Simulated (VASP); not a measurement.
A run of VASP 6.6.1:

File INCAR:

```
PREC = Accurate
ENCUT = 520
EDIFF = 1E-6
ISMEAR = 0
SIGMA = 0.1
LREAL = False
LASPH = True
NELM = 60
ALGO = Fast
ISIF = 2
LWAVE = False
LCHARG = False
GGA = PS
NBANDS = 36
```

KPOINTS

```
regular mesh
0
Gamma
  10 10 10
```

File POSCAR:

```
ZnBi3
1.0
    4.8825692065      0.0000000000      0.0000000000
    0.0000000000      4.8825692065      0.0000000000
    0.0000000000      0.0000000000      4.8825692065
Zn Bi
1 3
Direct
    0.0000000000      0.0000000000      0.0000000000
    0.0000000000      0.5000000000      0.5000000000
    0.5000000000      0.0000000000      0.5000000000
    0.5000000000      0.5000000000      0.0000000000
```

Potentials or basis: VASP PAW PBE potentials, release 64 (Zn, Bi_d).

The run is started by

```sh
$ cat potpaw_PBE.64/Zn/POTCAR potpaw_PBE.64/Bi_d/POTCAR > POTCAR
$ mpirun -np 1 vasp_std > vasp.out
```

Hardware: 1 thread of Intel(R) Xeon(R) Platinum 8375C CPU @ 2.90GHz (Ice Lake) (shared host).

Task: Estimate the wall time of this run.

Result: Wall time 2.3 min on 1 thread of Intel(R) Xeon(R) Platinum 8375C CPU @ 2.90GHz (Ice Lake), with other jobs on the host, peak memory 0.34 GiB. Counts: scf iterations 13, k points 56.
